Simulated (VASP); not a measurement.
Here is a VASP 6.6.1 calculation.

The input INCAR:

```
  PREC = Accurate
  ENCUT = 500
  EDIFF = 1E-7
  ISMEAR = -1
  SIGMA = 0.15
  LREAL = F
  LASPH = T
  NELM = 120
  ALGO = Normal
  ISIF = 3
  LWAVE = F
  LCHARG = F
  GGA = PE
  IBRION = 2
  NSW = 80
  EDIFFG = -0.001
  GGA_COMPAT = F
  NELMIN = 4
```

Contents of KPOINTS:

```
Automatic mesh
0
Gamma
  18 18 8
```

POSCAR

```
Bi
1.0
    3.4343206566      0.0000000000      0.0000000000
   -1.7171603283      2.9742089333      0.0000000000
    0.0000000000      0.0000000000      6.6090636942
Bi
2
Direct
    0.0000000000      0.0000000000      0.2501956405
    0.0000000000      0.0000000000      0.7498043595
```

Potentials or basis: VASP PAW PBE potentials, release 64 (Bi_d).

Launch:

```console
$ cat potpaw_PBE.64/Bi_d/POTCAR > POTCAR
$ mpirun -np 1 vasp_std > vasp.out
```

What does it give for the band gap on the k mesh?

Zero (bands 15 and 16 overlap by 7.64 eV).

Final structure:
```
Bi
1.0
     3.43716    0.00000    0.00000
    -1.71858    2.97667    0.00000
     0.00000    0.00000    6.59838
Bi
2
Direct
  0.00000 0.00000 0.25001
  0.00000 0.00000 0.74999
```

Caveat: spin-orbit coupling is left out, which moves the levels of the heavy elements.

Timing: the PBE cell relaxation behind this (2 atoms in its input) took 15 min on one MPI rank of virtual AMD Turin. The host was shared with other jobs, which can slow a run.
